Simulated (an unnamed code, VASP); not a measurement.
## One calculation of NaCl, two programs

```xyz
2
Lattice="0.0000 2.8027 2.8027 2.8027 0.0000 2.8027 2.8027 2.8027 0.0000" Properties=species:S:1:pos:R:3 pbc="T T T"
Na    0.0000    0.0000    0.0000
Cl    2.8027    2.8027    2.8027
```

Alike in both runs: task single point; functional HSE06; k mesh 6 × 6 × 6; no spin polarisation.

|  | VASP | unnamed code |
| --- | --- | --- |
| version | VASP 6.6.1 | unnamed code |
| potentials or method | VASP PAW PBE potentials, release 64 (Na_pv, Cl) | plane waves, PAW |
| plane-wave cutoff (eV) | 520 | 420 |
| occupations | gaussian, width 0.01 eV | fixed |
| valence electrons in the cell | 14 | 16 |

The unnamed code gave:

```
gap on the k mesh at the Fermi level (eV) : 6.56
pressure (GPa)                            : 0.7
```

**Question.** Estimate VASP's values.

**Answer.** gap on the k mesh at the Fermi level (eV): 6.55; pressure (GPa): 0.7.

VASP's potentials hold 14 valence electrons a cell and the unnamed code's 16, so a difference there can come from the potentials and not from the codes. The unnamed code's warnings: stress exchange threshold loose, stress scf threshold loose.

How long it took:

|  | VASP | unnamed code |
| --- | --- | --- |
| wall time | not given | 13 s |
| run on | 1 core | 2 threads |
| processor | AMD EPYC 7R43 (Zen 3) | AMD EPYC 7R13 (Zen 3) |
| GPUs | none | 1 NVIDIA H100 GPU |
| launch command | `mpirun -np 1 vasp_std > vasp.out` | not recorded |

Each run was timed once on a shared host, so it is rough. A run may also have computed things that aren't shown. The unnamed code was a development build. These times show the scale of the cost.
